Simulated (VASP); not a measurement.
ScSb2P3:

```xyz
6
Lattice="6.0027 0.0000 0.0000 -3.0013 5.1985 0.0000 0.0000 0.0000 4.6108" Properties=species:S:1:pos:R:3 pbc="T T T"
Sc    0.0000    0.0000    0.0000
Sb    3.0013    1.7328    0.0000
Sb    0.0000    3.4656    0.0000
P     3.0013    0.0000    2.3054
P     1.5007    2.5992    2.3054
P    -1.5007    2.5992    2.3054
```

The cell was built from a structure type or drawn by symmetry, and may not be a known phase.

```yaml
Program: VASP 6.6.1
Task: relaxation of cell and atoms
Functional: PBE
Potentials_or_basis: VASP PAW PBE potentials, release 64 (Sc_sv, Sb, P)
Cutoff: 500 eV
k_mesh: 3 × 3 × 4
Occupations: gaussian, width 0.1 eV
Spin: no spin polarisation
```

At the start: pressure -4.2 GPa; volume 23.98 Å³/atom.

Q: How do energy, volume and symmetry change on relaxing?

A: Over 8 steps the energy falls by 31.7 meV/atom and the volume is 22.06 Å³/atom (-8.0 %); space group P6/mmm (No. 191, to 0.1 Å) before and after.

The path:
| step | energy change (eV) | largest force (eV/Å) | pressure (GPa) | volume (Å³) |
| --- | --- | --- | --- | --- |
| 1 | 0.0000 | 0.0000 | -4.23 | 143.88 |
| 2 | -0.1380 | 0.0000 | 1.44 | 131.09 |
| 3 | -0.1476 | 0.0000 | 0.14 | 133.51 |
| 4 | -0.1701 | 0.0000 | 0.14 | 132.96 |
| 5 | -0.1886 | 0.0000 | 0.26 | 132.05 |
| 6 | -0.1895 | 0.0000 | 0.34 | 131.76 |
| 7 | -0.1897 | 0.0000 | -0.29 | 132.95 |
| 8 | -0.1902 | 0.0000 | 0.00 | 132.39 |

Final structure:
```cif
data_structure
_symmetry_space_group_name_H-M 'P 1'
_symmetry_Int_Tables_number 1
_cell_length_a 5.7256
_cell_length_b 5.7256
_cell_length_c 4.6630
_cell_angle_alpha 90.000
_cell_angle_beta 90.000
_cell_angle_gamma 120.000
_cell_volume 132.39
loop_
_atom_site_label
_atom_site_type_symbol
_atom_site_fract_x
_atom_site_fract_y
_atom_site_fract_z
_atom_site_occupancy
Sc1 Sc 0.00000 0.00000 0.00000 1
Sb1 Sb 0.66667 0.33333 0.00000 1
Sb2 Sb 0.33333 0.66667 0.00000 1
P1 P 0.50000 0.00000 0.50000 1
P2 P 0.50000 0.50000 0.50000 1
P3 P 0.00000 0.50000 0.50000 1
```

Caveat: the k points lie up to 0.42 Å⁻¹ apart in the final cell, too coarse for converged energies and pressures of a metal.

Run time: the PBE cell relaxation behind this (6 atoms in its input) took 2.5 min (wall time) on one MPI rank of AMD EPYC 9R45 (Zen 5). The command was `mpirun -np 1 vasp_std > vasp.out`. The host was shared, so the time is rough.
